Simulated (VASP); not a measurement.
A run of VASP 6.6.1 is set up as follows.

INCAR

```
PREC = Accurate ; ENCUT = 500
EDIFF = 1E-6 ; ISMEAR = -1
SIGMA = 0.05 ; LREAL = False
LASPH = True ; NELM = 120
ALGO = Normal ; ISIF = 2
LWAVE = False ; LCHARG = True
LELF = True ; LVHAR = True
NBANDS = 32 ; GGA_COMPAT = False
```

The input KPOINTS:

```
regular mesh
0
Gamma
  4 4 4
```

File POSCAR:

```
Bi2Te3
1.0
    2.2085000000      1.2750780000      9.9466670000
   -2.2085000000      1.2750780000      9.9466670000
    0.0000000000     -2.5501560000      9.9466670000
Bi Te
2 3
Direct
    0.1880000000      0.1880000000      0.1880000000
    0.5980000000      0.5980000000      0.5980000000
    0.3890000000      0.3890000000      0.3890000000
    0.8000000000      0.8000000000      0.8000000000
    0.0000000000      0.0000000000      0.0000000000
```

Potentials or basis: VASP PAW LDA potentials, release 64 (Bi_d, Te).

The run is started by

```console
$ cat potpaw_LDA.64/Bi_d/POTCAR potpaw_LDA.64/Te/POTCAR > POTCAR
$ mpirun -np 1 vasp_std > vasp.out
```

(1) What does it give for the band gap on the k mesh?

(2) What does it give for the pressure?

(3) Estimate the largest force.

Results:

(1) zero (bands 24 and 25 overlap by 0.11 eV).

(2) -1.9 GPa.

(3) 1.374 eV/Å.

Caveat: the k points lie up to 0.41 Å⁻¹ apart; spin-orbit coupling is left out, which moves the levels of the heavy elements; forces of over 1 eV/Å act on the atoms, so gaps and moduli don't describe the material at rest.

The LDA single point behind this (5 atoms in its input) took 5.5 min of wall time on one MPI rank of Intel Xeon (Emerald Rapids). The host was shared with other jobs.
